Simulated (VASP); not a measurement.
Input of a VASP 6.6.1 run:

INCAR

```
PREC = Accurate
ENCUT = 600
EDIFF = 1E-6
ISMEAR = 0
SIGMA = 0.02
LREAL = F
LASPH = T
NELM = 120
ALGO = Normal
ISIF = 2
LWAVE = F
LCHARG = F
GGA = CA
NBANDS = 16
GGA_COMPAT = F
```

File KPOINTS:

```
Automatic mesh
0
Gamma
  9 9 6
```

POSCAR

```
AlN
1.0
    3.0886169132      0.0000000000      0.0000000000
   -1.5443084566      2.6748207094      0.0000000000
    0.0000000000      0.0000000000      4.9431887045
Al N
2 2
Direct
    0.6666666667      0.3333333333      0.4990092647
    0.3333333333      0.6666666667      0.9990092647
    0.6666666667      0.3333333333      0.8809907353
    0.3333333333      0.6666666667      0.3809907353
```

Potentials or basis: VASP PAW LDA potentials, release 64 (Al, N).

The run is started by

```bash
$ cat potpaw_LDA.64/Al/POTCAR potpaw_LDA.64/N/POTCAR > POTCAR
$ mpirun -np 1 vasp_std > vasp.out
```

(1) Estimate the pressure.

(2) What does it give for the band gap on the k mesh?

Results:

(1) 0.5 GPa.

(2) 4.42 eV.

Cost: the LDA single point behind this (4 atoms in its input) took 38 s of wall time on one MPI rank of Intel Xeon 8481C. The host was shared, so the time is rough.
